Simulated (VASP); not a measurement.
Runs of VASP 6.6.1 on Se. The structure is that of space group P6/mmm (No. 191), or close to it. The cells are those of the table. This isn't the form of Se at room conditions, which is trigonal, of chains.

```tsv
task	cell	gap on the mesh (eV)	pressure (GPa)
single point	a = 2.316, b = 2.316, c = 2.155 Å, angles 90.0, 90.0, 120.0°, 1 atom	none	280.5
relaxation of shape and atoms at fixed volume	relaxed from a = 3.079, b = 3.079, c = 2.575 Å, angles 90.0, 90.0, 120.0°, 1 atom	none	3.2
single point	a = 2.633, b = 2.633, c = 2.409 Å, angles 90.0, 90.0, 120.0°, 1 atom	none	71.6
single point	a = 3.054, b = 3.054, c = 2.618 Å, angles 90.0, 90.0, 120.0°, 1 atom	none	3.2
single point	a = 2.918, b = 2.918, c = 2.566 Å, angles 90.0, 90.0, 120.0°, 1 atom	none	14.3
relaxation of shape and atoms at fixed volume	relaxed from a = 2.967, b = 2.967, c = 2.481 Å, angles 90.0, 90.0, 120.0°, 1 atom	none	14.3
single point	a = 2.227, b = 2.227, c = 2.072 Å, angles 90.0, 90.0, 120.0°, 1 atom	none	(a)
relaxation of shape and atoms at fixed volume	relaxed from a = 2.846, b = 2.846, c = 2.380 Å, angles 90.0, 90.0, 120.0°, 1 atom	none	34.1
single point	a = 2.484, b = 2.484, c = 2.291 Å, angles 90.0, 90.0, 120.0°, 1 atom	none	141.6
single point	a = 2.772, b = 2.772, c = 2.509 Å, angles 90.0, 90.0, 120.0°, 1 atom	none	34.1
```

Alike in all rows: level PBE; potentials or basis VASP PAW PBE potentials, release 64 (Se); no spin polarisation; k mesh 16 × 16 × 15; cutoff (eV) 500; smearing fermi-dirac 0.1 eV.

Problem. Fill in the values left out.

Solution. (a) 410.7.

Caveats: the cell stands under pressure (at least some runs).

A k mesh can miss the band edges, and the runs leave out spin-orbit coupling on Se.

A gap of «none» marks levels without a gap at the run's occupations.

Wall times: PBE single point (7 runs), 4.6 to 25 s each; PBE cell relaxation (3 runs), 31 to 44 s each. They ran on one MPI rank of AMD EPYC (Zen 3) or Intel Xeon 8481C. Launch command: `mpirun -np 1 vasp_std > vasp.out`. The times give a sense of scale, and aren't a controlled comparison. The hosts were shared with other jobs.
